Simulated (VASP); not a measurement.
A run of VASP 6.6.1:

File INCAR:

```
ALGO = Normal ; EDIFF = 1E-6
ENCUT = 600 ; GGA = PE
GGA_COMPAT = F ; ISIF = 2
ISMEAR = 0 ; LASPH = T
LCHARG = F ; LREAL = F
LWAVE = F ; NBANDS = 28
NELM = 120 ; PREC = Accurate
SIGMA = 0.01
```

Contents of KPOINTS:

```
k-points
0
Gamma
  6 6 6
```

POSCAR

```
BaTiO3
1.0
    3.9372021236      0.0000000000      0.0000000000
    0.0000000000      3.9372021236      0.0000000000
    0.0000000000      0.0000000000      3.9372021236
Ba Ti O
1 1 3
Direct
    0.5000000000      0.5000000000      0.5000000000
    0.0000000000      0.0000000000      0.0000000000
    0.5000000000      0.0000000000      0.0000000000
    0.0000000000      0.5000000000      0.0000000000
    0.0000000000      0.0000000000      0.5000000000
```

Potentials or basis: VASP PAW PBE potentials, release 64 (Ba_sv, Ti_sv, O).

Command:

```sh
$ cat potpaw_PBE.64/Ba_sv/POTCAR potpaw_PBE.64/Ti_sv/POTCAR potpaw_PBE.64/O/POTCAR > POTCAR
$ mpirun -np 1 vasp_std > vasp.out
```

Hardware: 1 thread of Intel(R) Xeon(R) Processor (Emerald Rapids) (shared host).

Estimate the wall time of this run.

Wall time 25 s on 1 thread of Intel(R) Xeon(R) Processor (Emerald Rapids), with other jobs on the host, peak memory 0.2 GiB. Counts: scf iterations 16, k points 20.
